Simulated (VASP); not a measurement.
# Sc2SnSe5 (I4/mmm) in VASP: notebook

Sc2SnSe5 is run at these levels: PBE; tasks: single point.

Everything below comes from runs of VASP 6.6.1. Logs are shortened: lines on timing, memory, paths and dates and some standing lists are left out, and cuts for length are marked.

**1. The cell of the first run**

The structure is tetragonal, space group I4/mmm (No. 139). The conventional cell has a = 7.684 Å, b = 7.684 Å, c = 10.409 Å, α = 90.00°, β = 90.00°, γ = 90.00°. Within 3.2 Å of Sc (site symmetry 4mm) lie 1 Se at 2.40 Å and 1 Sn at 2.80 Å. Within 3.7 Å of Sn (site symmetry 4/mmm) lie 4 Se at 2.80 Å and 2 Sc at 2.80 Å. Se (site symmetry m2m) has 3 Se at 2.64 to 3.73 Å and 1 Sn at 2.80 Å and 2 Sc at 3.57 Å within 3.8 Å. Se (site symmetry 4/mmm) has 2 Sc at 2.40 Å and 4 Se at 2.64 Å within 3.2 Å.

The cell was generated, and may not be a known phase.

**2. Single point, PBE**

INCAR reads:

```
SYSTEM = Sc2SnSe5
PREC = Accurate
ENCUT = 520
EDIFF = 1E-6
ISMEAR = 0
SIGMA = 0.15
LREAL = .FALSE.
LASPH = .TRUE.
NELM = 100
ALGO = Normal
ISIF = 2
LWAVE = .FALSE.
LCHARG = .FALSE.
GGA = PE
NBANDS = 43
```

KPOINTS reads:

```
regular mesh
0
G
  3 3 3
  0 0 0
```

POSCAR reads:

```
Sc2SnSe5
1.0
   -3.8417898362      3.8417898362      5.2045826585
    3.8417898362     -3.8417898362      5.2045826585
    3.8417898362      3.8417898362     -5.2045826585
Sc Sn Se
2 1 5
Direct
    0.7310110807      0.7310110807      0.0000000000
    0.2689889193      0.2689889193      0.0000000000
    0.0000000000      0.0000000000      0.0000000000
    0.7426881648      0.7426881648      0.4853763296
    0.2573118352      0.2573118352      0.5146236704
    0.7426881648      0.2573118352      0.0000000000
    0.2573118352      0.7426881648      0.0000000000
    0.5000000000      0.5000000000      0.0000000000
```

Potentials or basis: VASP PAW PBE potentials, release 64 (Sc_sv, Sn_d, Se).

Launch:

```console
> cat potpaw_PBE.64/Sc_sv/POTCAR potpaw_PBE.64/Sn_d/POTCAR potpaw_PBE.64/Se/POTCAR > POTCAR
> mpirun -np 1 vasp_std > vasp.out
```

OUTCAR:

```text
SYSTEM = Sc2SnSe5
   PREC = Accurate
   ENCUT = 520
   EDIFF = 1E-6
   ISMEAR = 0
   LREAL = .FALSE.
   LASPH = .TRUE.
   NELM = 100
   ISIF = 2
   GGA = PE

 ion  position               nearest neighbor table
   1  0.731  0.731  0.000-   8 2.40   3 2.80
   2  0.269  0.269  0.000-   8 2.40   3 2.80
   3  0.000  0.000  0.000-   5 2.80   6 2.80   7 2.80   4 2.80   2 2.80   1 2.80
   4  0.743  0.743  0.485-   8 2.64   3 2.80
   5  0.257  0.257  0.515-   8 2.64   3 2.80
   6  0.743  0.257  0.000-   8 2.64   3 2.80
   7  0.257  0.743  0.000-   8 2.64   3 2.80
   8  0.500  0.500  0.000-   1 2.40   2 2.40   4 2.64   5 2.64   6 2.64   7 2.64

  LATTYP: Found a body centered tetragonal cell.
 ALAT       =     7.6835796724
 C/A-ratio  =     1.3547286240

  Lattice vectors:

 A1 = (  -3.8417898362,   3.8417898362,   5.2045826585)
 A2 = (   3.8417898362,  -3.8417898362,   5.2045826585)
 A3 = (   3.8417898362,   3.8417898362,  -5.2045826585)

Analysis of symmetry for initial positions (statically):
=====================================================================
 Subroutine PRICEL returns:
 Original cell was already a primitive cell.

 Routine SETGRP: Setting up the symmetry group for a
 body centered tetragonal supercell.

 Subroutine GETGRP returns: Found 16 space group operations
 (whereof 16 operations were pure point group operations)
 out of a pool of 16 trial point group operations.

The static configuration has the point symmetry D_4h.

Analysis of symmetry for dynamics (positions and initial velocities):
=====================================================================
 Subroutine PRICEL returns:
 Original cell was already a primitive cell.

 Routine SETGRP: Setting up the symmetry group for a
 body centered tetragonal supercell.

 Subroutine GETGRP returns: Found 16 space group operations
 (whereof 16 operations were pure point group operations)
 out of a pool of 16 trial point group operations.

The dynamic configuration has the point symmetry D_4h.

 Subroutine INISYM returns: Found 16 space group operations
 (whereof 16 operations are pure point group operations),
 and found     1 'primitive' translations

----------------------------------------------------------------------------------------

                                     Primitive cell

  volume of cell :     307.2650

  direct lattice vectors                    reciprocal lattice vectors
    -3.841789836  3.841789836  5.204582658     0.000000000  0.130147671  0.096069182
     3.841789836 -3.841789836  5.204582658     0.130147671  0.000000000  0.096069182
     3.841789836  3.841789836 -5.204582658     0.130147671  0.130147671  0.000000000

  length of vectors
     7.523721083  7.523721083  7.523721083     0.161764347  0.161764347  0.184056602

  position of ions in fractional coordinates (direct lattice)
     0.731011081  0.731011081  0.000000000
     0.268988919  0.268988919  0.000000000
     0.000000000  0.000000000  0.000000000
     0.742688165  0.742688165  0.485376330
     0.257311835  0.257311835  0.514623670
     0.742688165  0.257311835  0.000000000
     0.257311835  0.742688165  0.000000000
     0.500000000  0.500000000  0.000000000

  ion indices of the primitive-cell ions
   primitive index   ion index
                 1           1
                 2           2
                 3           3
                 4           4
                 5           5
                 6           6
                 7           7
                 8           8

----------------------------------------------------------------------------------------

 KPOINTS: regular mesh

Automatic generation of k-mesh.
 Grid dimensions read from file:
 generate k-points for:    3    3    3

 Generating k-lattice:

  Cartesian coordinates                     Fractional coordinates (reciprocal lattice)
     0.000000000  0.043382557  0.032023061     0.333333333 -0.000000000  0.000000000
     0.043382557  0.000000000  0.032023061    -0.000000000  0.333333333  0.000000000
     0.043382557  0.043382557  0.000000000     0.000000000  0.000000000  0.333333333

  Length of vectors
     0.053921449  0.053921449  0.061352201

  Shift w.r.t. Gamma in fractional coordinates (k-lattice)
     0.000000000  0.000000000  0.000000000

 Subroutine IBZKPT returns following result:
 ===========================================

 Found      6 irreducible k-points:

 Following reciprocal coordinates:
            Coordinates               Weight
  0.000000  0.000000  0.000000      1.000000
  0.333333 -0.000000  0.000000      8.000000
  0.333333  0.333333  0.000000      8.000000
 -0.333333  0.333333  0.000000      4.000000
 -0.333333  0.333333  0.333333      4.000000
 -0.333333 -0.333333  0.333333      2.000000
   k-points           NKPTS =      6   k-points in BZ     NKDIM =      6   number of bands    NBANDS=     43
   number of dos      NEDOS =    301   number of ions     NIONS =      8
   total plane-waves  NPLWV = 175616
[... 39 lines left out ...]
   LORBIT       =      0    0 simple, 1 ext, 2 COOP (PROOUT), +10 PAW based schemes
   GGA     = PE    functional components
   LHFCALC =     F    Hartree Fock is set to
   AEXX    =    0.0000 exact exchange contribution
   IVDW    =     0    specifies the selected vdW correction
   LEPSILON=     F    determine dielectric tensor
   LRPA    =     F    only Hartree local field effects (RPA)
 non-spin polarized calculation
 Gauss-broadening in eV      SIGMA  =   0.15
  energy-cutoff  :      520.00
  volume of cell :      307.27
 maximum number of plane-waves:      8296
   NGX = 27   NGY = 27   NGZ = 27

 number of electron      65.9999992 magnetization

 Free energy of the ion-electron system (eV)
  ---------------------------------------------------
  ext. energy  EPLUGINS =         0.00000000
  ---------------------------------------------------
  free energy    TOTEN  =       -31.99045135 eV

  energy without entropy =      -31.92667610  energy(sigma->0) =      -31.95856372

 E-fermi :   1.2493     XC(G=0):  -7.3609

 val. band max:        1.1846893934   @ k =  -0.3333   0.3333   0.0000
 cond. band min:       1.2839617338   @ k =  -0.3333   0.3333   0.0000
 fundamental gap:      0.0992723404
 Fermi energy:         1.2493475332

 k-point     1 :       0.0000    0.0000    0.0000
  band No.  band energies     occupation
      1     -50.0052      2.00000
      2     -50.0052      2.00000
      3     -28.7440      2.00000
      4     -28.7440      2.00000
      5     -28.7439      2.00000
      6     -28.7439      2.00000
[... 35 lines left out ...]
     42       1.9756      0.00000
     43       2.5293      0.00000

 k-point     2 :       0.3333   -0.0000    0.0000
  band No.  band energies     occupation
      1     -50.0053      2.00000
      2     -50.0051      2.00000
      3     -28.7443      2.00000
      4     -28.7443      2.00000
      5     -28.7437      2.00000
      6     -28.7437      2.00000
[... 35 lines left out ...]
     42       2.4449      0.00000
     43       2.6490      0.00000

 k-point     3 :       0.3333    0.3333    0.0000
  band No.  band energies     occupation
      1     -50.0053      2.00000
      2     -50.0051      2.00000
      3     -28.7443      2.00000
      4     -28.7443      2.00000
      5     -28.7437      2.00000
      6     -28.7436      2.00000
[... 35 lines left out ...]
     42       2.5218      0.00000
     43       2.6783      0.00000

 k-point     4 :      -0.3333    0.3333    0.0000
  band No.  band energies     occupation
      1     -50.0052      2.00000
      2     -50.0052      2.00000
      3     -28.7442      2.00000
      4     -28.7440      2.00000
      5     -28.7439      2.00000
      6     -28.7437      2.00000
[... 35 lines left out ...]
     42       2.2431      0.00000
     43       2.6329      0.00000

 k-point     5 :      -0.3333    0.3333    0.3333
  band No.  band energies     occupation
      1     -50.0052      2.00000
      2     -50.0052      2.00000
      3     -28.7442      2.00000
      4     -28.7442      2.00000
      5     -28.7437      2.00000
      6     -28.7437      2.00000
[... 35 lines left out ...]
     42       2.2584      0.00000
     43       2.8679      0.00000

 k-point     6 :      -0.3333   -0.3333    0.3333
  band No.  band energies     occupation
      1     -50.0053      2.00000
      2     -50.0051      2.00000
      3     -28.7443      2.00000
      4     -28.7443      2.00000
      5     -28.7436      2.00000
      6     -28.7436      2.00000
[... 35 lines left out ...]
     42       2.5892      0.00000
     43       2.5942      0.00000

------------------------ aborting loop because EDIFF is reached ----------------------------------------

  FORCE on cell =-STRESS in cart. coord.  units (eV):
  Direction    XX          YY          ZZ          XY          YZ          ZX
  --------------------------------------------------------------------------------------
  -------------------------------------------------------------------------------------
  Total       -0.7214825     -0.7214825      0.3512426      0.0000000     -0.0000000      0.0000000
  in kB       -3.7620391     -3.7620391      1.8314904      0.0000000     -0.0000000      0.0000000
  external PRESSURE =      -1.8975293 kB  Pullay stress =       0.0000000 kB

 VOLUME and BASIS-vectors are now :
 -----------------------------------------------------------------------------
  energy-cutoff  :      520.00
  volume of cell :      307.27
      direct lattice vectors                 reciprocal lattice vectors
    -3.841789836  3.841789836  5.204582658     0.000000000  0.130147671  0.096069182
     3.841789836 -3.841789836  5.204582658     0.130147671  0.000000000  0.096069182
     3.841789836  3.841789836 -5.204582658     0.130147671  0.130147671  0.000000000

 POSITION                                       TOTAL-FORCE (eV/Angst)
 -----------------------------------------------------------------------------------
      0.00000      0.00000      7.60922        -0.000000     -0.000000      0.051519
      0.00000      0.00000      2.79995         0.000000      0.000000     -0.051519
      0.00000      0.00000      0.00000         0.000000     -0.000000     -0.000000
      1.86471      1.86471      5.20458        -0.001627     -0.001627     -0.000000
      1.97708      1.97708      0.00000         0.001627      0.001627     -0.000000
     -1.86471      1.86471      5.20458         0.001627     -0.001627     -0.000000
      1.86471     -1.86471      5.20458        -0.001627      0.001627     -0.000000
      0.00000      0.00000      5.20458        -0.000000     -0.000000     -0.000000
 -----------------------------------------------------------------------------------
    total drift:                                0.000000      0.000000     -0.000000

  FREE ENERGIE OF THE ION-ELECTRON SYSTEM (eV)
  ---------------------------------------------------
  free  energy   TOTEN  =       -31.9904513453 eV

  energy  without entropy=      -31.9266761038  energy(sigma->0) =      -31.95856372
```

It took 2.5 min on 1 thread of Intel Xeon Platinum 8375C at 2.90GHz (Ice Lake), shared host; peak memory 0.47 GiB.

Results:

```
Free energy            : -31.9905 eV
Pressure               : -0.2 GPa
Largest force          : 0.052 eV/Å
Band gap on the k mesh : zero (bands 33 and 34 overlap by 0.19 eV)
```

Forces on the atoms (eV/Å):
```
Sc   0.000  0.000  0.052
Sc   0.000  0.000 -0.052
Sn   0.000  0.000  0.000
Se  -0.002 -0.002  0.000
Se   0.002  0.002  0.000
Se   0.002 -0.002  0.000
Se  -0.002  0.002  0.000
Se   0.000  0.000  0.000
```

Stress tensor (GPa, compression positive):
```
-0.38  0.00  0.00
 0.00 -0.38  0.00
 0.00  0.00  0.18
```

Levels at points of the mesh, in eV from the Fermi level:
```tsv
k point	band 30	band 31	band 32	band 33	band 34	band 35	band 36	band 37
(0.00, 0.00, 0.00)	-1.09	-0.50	-0.50	-0.11	0.18	0.18	0.26	0.32
```

Caveat: semilocal functionals underestimate gaps, and a narrow one can read as zero; spin-orbit coupling is left out, which moves the levels of the heavy elements.

**3. Single point, PBE**

This run uses another cell than the first one, of 21.97 Å³/atom.

INCAR reads:

```
PREC = Accurate
ENCUT = 520
EDIFF = 1E-6
ISMEAR = 0
SIGMA = 0.15
LREAL = False
LASPH = True
NELM = 80
ALGO = Normal
ISIF = 2
LWAVE = False
LCHARG = True
GGA = PE
LELF = True
LVHAR = True
NBANDS = 43
```

KPOINTS reads:

```
regular mesh
0
Gamma
  4 4 4
```

POSCAR reads:

```
Sc2SnSe5
1.0
   -2.4280005149      2.4280005149      7.4545691906
    2.4280005149     -2.4280005149      7.4545691906
    2.4280005149      2.4280005149     -7.4545691906
Sc Sn Se
2 1 5
Direct
    0.7487265331      0.7487265331      0.0000000000
    0.2512734669      0.2512734669      0.0000000000
    0.0000000000      0.0000000000      0.0000000000
    0.5000000000      0.5000000000      0.0000000000
    0.8484215491      0.3484215491      0.5000000000
    0.3484215491      0.8484215491      0.5000000000
    0.1515784509      0.6515784509      0.5000000000
    0.6515784509      0.1515784509      0.5000000000
```

Potentials or basis: VASP PAW PBE potentials, release 64 (Sc_sv, Sn_d, Se).

Launch:

```console
> cat potpaw_PBE.64/Sc_sv/POTCAR potpaw_PBE.64/Sn_d/POTCAR potpaw_PBE.64/Se/POTCAR > POTCAR
> mpirun -np 1 vasp_std > vasp.out
```

It took 4.9 min on 1 thread of Intel Xeon Platinum 8375C at 2.90GHz (Ice Lake), shared host; peak memory 0.56 GiB.

It converged, with:

```yaml
Free_energy: -40.3166 eV
Pressure: 0.0 GPa
Largest_force: 0.058 eV/Å
Band_gap_on_the_k_mesh: zero (bands 33 and 34 overlap by 0.79 eV)
```

Forces on the atoms (eV/Å):
```
Sc   0.000  0.000 -0.058
Sc   0.000  0.000  0.058
Sn   0.000  0.000  0.000
Se   0.000  0.000  0.000
Se   0.000  0.000 -0.008
Se   0.000  0.000 -0.008
Se   0.000  0.000  0.008
Se   0.000  0.000  0.008
```

Stress tensor (GPa, compression positive):
```
 0.07  0.00  0.00
 0.00  0.07  0.00
 0.00  0.00 -0.24
```

Levels at points of the mesh, in eV from the Fermi level:
```csv
k point,band 31,band 32,band 33,band 34,band 35,band 36
"(0.00, 0.00, 0.00)",-1.03,-1.03,-0.84,-0.45,-0.26,1.57
"(0.50, 0.00, 0.00)",-1.47,-0.92,-0.15,0.74,0.99,1.12
"(0.50, 0.50, 0.00)",-0.85,0.29,0.33,0.52,0.86,1.07
"(0.50, 0.50, 0.50)",-1.01,-0.87,-0.26,0.09,0.38,1.05
```

Caveat: spin-orbit coupling is left out, which moves the levels of the heavy elements.

**4. Single point, PBE**

This run uses another cell than the first one, of 21.95 Å³/atom.

INCAR reads:

```
SYSTEM = Sc2SnSe5
PREC     = Accurate       ! precision mode
ENCUT    = 520            ! plane-wave cutoff, eV
EDIFF    = 1E-6           ! SCF threshold, eV
ISMEAR   = 0              ! smearing method
SIGMA    = 0.15           ! smearing width, eV
LREAL    = .False.        ! projectors in reciprocal space
LASPH    = .True.         ! aspherical terms in the spheres
NELM     = 100            ! most SCF steps
ALGO     = Normal         ! electronic algorithm
ISIF     = 2              ! what is computed and relaxed
LWAVE    = .False.        ! write WAVECAR
LCHARG   = .False.        ! write CHGCAR
GGA      = PE             ! functional
NBANDS   = 43             ! bands
```

KPOINTS reads:

```
Automatic mesh
0
Gamma
  4 4 4
  0 0 0
```

POSCAR reads:

```
Sc2SnSe5
1.0
   -2.4284157413      2.4284157413      7.4449441615
    2.4284157413     -2.4284157413      7.4449441615
    2.4284157413      2.4284157413     -7.4449441615
Sc Sn Se
2 1 5
Direct
    0.2485208293      0.2485208293      0.0000000000
    0.7514791707      0.7514791707      0.0000000000
    0.5000000000      0.5000000000      0.0000000000
    0.6514885399      0.1514885399      0.5000000000
    0.3485114601      0.8485114601      0.5000000000
    0.1514885399      0.6514885399      0.5000000000
    0.8485114601      0.3485114601      0.5000000000
    0.0000000000      0.0000000000      0.0000000000
```

Launch:

```console
> cat potpaw_PBE.64/Sc_sv/POTCAR potpaw_PBE.64/Sn_d/POTCAR potpaw_PBE.64/Se/POTCAR > POTCAR
> mpirun -np 1 vasp_std > vasp.out
```

It took 4.8 min on 1 thread of Intel Xeon Platinum 8375C at 2.90GHz (Ice Lake), shared host; peak memory 0.56 GiB.

Results (log left out):

| Property | Result |
| --- | --- |
| Free energy | -40.3172 eV |
| Pressure | 0.0 GPa |
| Largest force | 0.056 eV/Å |
| Band gap on the k mesh | zero (bands 33 and 34 overlap by 0.79 eV) |

Forces in eV/Å, atoms in the order of the input:
```
Sc   0.000  0.000 -0.056
Sc   0.000  0.000  0.056
Sn   0.000  0.000  0.000
Se   0.000  0.000  0.008
Se   0.000  0.000 -0.008
Se   0.000  0.000  0.008
Se   0.000  0.000 -0.008
Se   0.000  0.000  0.000
```

Stress tensor (GPa, compression positive):
```
 0.09  0.00  0.00
 0.00  0.09  0.00
 0.00  0.00 -0.18
```

Levels at points of the mesh, in eV from the Fermi level:
| k point | band 30 | band 31 | band 32 | band 33 | band 34 | band 35 | band 36 | band 37 |
| --- | --- | --- | --- | --- | --- | --- | --- | --- |
| (0.00, 0.00, 0.00) | -1.13 | -1.04 | -1.04 | -0.84 | -0.46 | -0.26 | 1.56 | 1.72 |
| (0.50, 0.00, 0.00) | -1.52 | -1.47 | -0.92 | -0.15 | 0.74 | 0.98 | 1.12 | 1.57 |
| (0.50, 0.50, 0.00) | -0.91 | -0.85 | 0.28 | 0.33 | 0.52 | 0.86 | 1.08 | 1.91 |
| (0.50, 0.50, 0.50) | -1.02 | -1.02 | -0.88 | -0.26 | 0.09 | 0.38 | 1.04 | 1.62 |

Caveat: spin-orbit coupling is left out, which moves the levels of the heavy elements.

**5. The runs side by side**

| cell | k mesh | gap on the mesh (eV) | pressure (GPa) | largest force (eV/Å) |
| --- | --- | --- | --- | --- |
| a = 7.524 Å, angles 118.6, 118.6, 92.5°, 8 atoms, atomic positions A | 3 × 3 × 3 | none | -0.2 | 0.05 |
| a = 8.207 Å, angles 145.6, 145.6, 49.5°, 8 atoms, atomic positions B | 4 × 4 × 4 | none | 0.0 | 0.06 |
| a = 8.199 Å, angles 145.5, 145.5, 49.5°, 8 atoms, atomic positions C | 4 × 4 × 4 | none | 0.0 | 0.06 |

Alike in all rows: task single point; level PBE; potentials or basis VASP PAW PBE potentials, release 64 (Sc_sv, Sn_d, Se); no spin polarisation; cutoff (eV) 520; smearing gaussian 0.15 eV.

Caveats: spin-orbit coupling is left out, which moves the levels of the heavy elements; semilocal functionals underestimate gaps, and a narrow one can read as zero (at least some runs).

Total energies depend on the potentials used, so only differences within one code and one set of settings carry meaning.

The gap in the log of VASP goes by the Fermi energy; the results here count the filled bands.